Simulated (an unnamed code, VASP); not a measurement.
# One calculation of Si2Ni, two programs

The input INCAR:

```
SYSTEM = Si2Ni
  PREC = Accurate
  ENCUT = 520
  EDIFF = 1E-6
  ISMEAR = 0
  SIGMA = 0.2727
  LREAL = .FALSE.
  LASPH = .TRUE.
  NELM = 100
  ALGO = Normal
  ISIF = 2
  LWAVE = .FALSE.
  LCHARG = .FALSE.
  GGA = PE
  NBANDS = 27
```

File KPOINTS:

```
regular mesh
0
G
  8 8 8
  0 0 0
```

Contents of POSCAR:

```
Si2Ni
1.0
    0.0000000000      4.4662120000      0.0000000000
    0.0000000000     -2.2331060000      4.1208820000
    3.8829670000      2.2331060000      0.0000000000
Ni Si
2 4
Direct
    0.0000000000      0.0000000000      0.0000000000
    0.2500000000      0.5000000000      0.5000000000
    0.6700000000      0.0000000000      0.6600000000
    0.3300000000      0.0000000000      0.3400000000
    0.5800000000      0.5000000000      0.8400000000
    0.9200000000      0.5000000000      0.1600000000
```

Input for the unnamed code:

```yaml
crystal:
  lattice:
    - [0.0, 4.466212, 0.0]
    - [0.0, -2.233106, 4.120882]
    - [3.882967, 2.233106, 0.0]
  atoms:
    - { symbol: Ni, position: [0.0, 0.0, 0.0] }
    - { symbol: Ni, position: [0.25, 0.5, 0.5] }
    - { symbol: Si, position: [0.67, 0.0, 0.66] }
    - { symbol: Si, position: [0.33, 0.0, 0.34] }
    - { symbol: Si, position: [0.58, 0.5, 0.84] }
    - { symbol: Si, position: [0.92, 0.5, 0.16] }
  symmetry: { tolerance: 0.0003 }
kpoints:
  mp_grid: { grid: [8, 8, 8], shift: [0, 0, 0] }
  band_path:
    path:
      - [0.0, 0.0, 0.0]
      - [0.0, 0.0, -0.5]
      - [0.0, -0.5, -0.5]
      - [0.0, -0.5, 0.0]
      - [0.0, 0.0, 0.0]
      - [-0.81219955, 0.40609977, -0.40609977]
      - [-0.18780045, -0.40609977, -0.59390023]
      - [0.0, -0.5, -0.5]
      - [0.0, 0.0, -0.5]
      - [-0.48145608, 0.24072804, -0.74072804]
      - [-0.51854392, -0.24072804, -0.25927196]
    npoints: 6
magnetization:
  spin_polarized: false
scf:
  occupations: { method: gaussian, width: 0.2727 }
  lower_state_search: "off"
  max_iter: 200
hamiltonian:
  pseudopotentials: { kind: paw }
  xc: pbe
basis:
  ecutwfc: 420
  fft_grid_basis: typed
output:
  forces: true
  stress: true
  eigenvalues: true
  bader: true
  populations: true
  elf: true
  write_potential: true
  volumetric_format: npy
  dos:
    e_range: [-12, 8]
    de: 0.05
    projected: { site_lists: { Ni: [Ni], Si: [Si] } }
checkpoint:
  read: saved_state
```

Alike in both runs: task single point; functional PBE; k mesh 8 × 8 × 8; occupations gaussian, width 0.2727 eV; no spin polarisation.

|  | VASP | unnamed code |
| --- | --- | --- |
| version | VASP 6.6.1 | unnamed code |
| potentials or method | VASP PAW PBE potentials, release 64 (Ni, Si) | PAW plane waves |
| plane-wave cutoff (eV) | 520 | 420 |
| valence electrons in the cell | 36 | 52 |

VASP gave:

| Item | Value |
| --- | --- |
| pressure (GPa) | 9.7 |
| traceless stress, the component that is largest in VASP (GPa) | 7.30 |
| rms of the force components (eV/Å) | 0.096 |

Q: Which values does the unnamed code return?

A: Pressure (GPa): 9.7; traceless stress, the component that is largest in VASP (GPa): 7.34; rms of the force components (eV/Å): 0.096.

Atom by atom the forces differ by 0.001 eV/Å (rms over components). VASP's potentials hold 36 valence electrons a cell and the unnamed code's 52, so a difference there can come from the potentials and not from the codes.
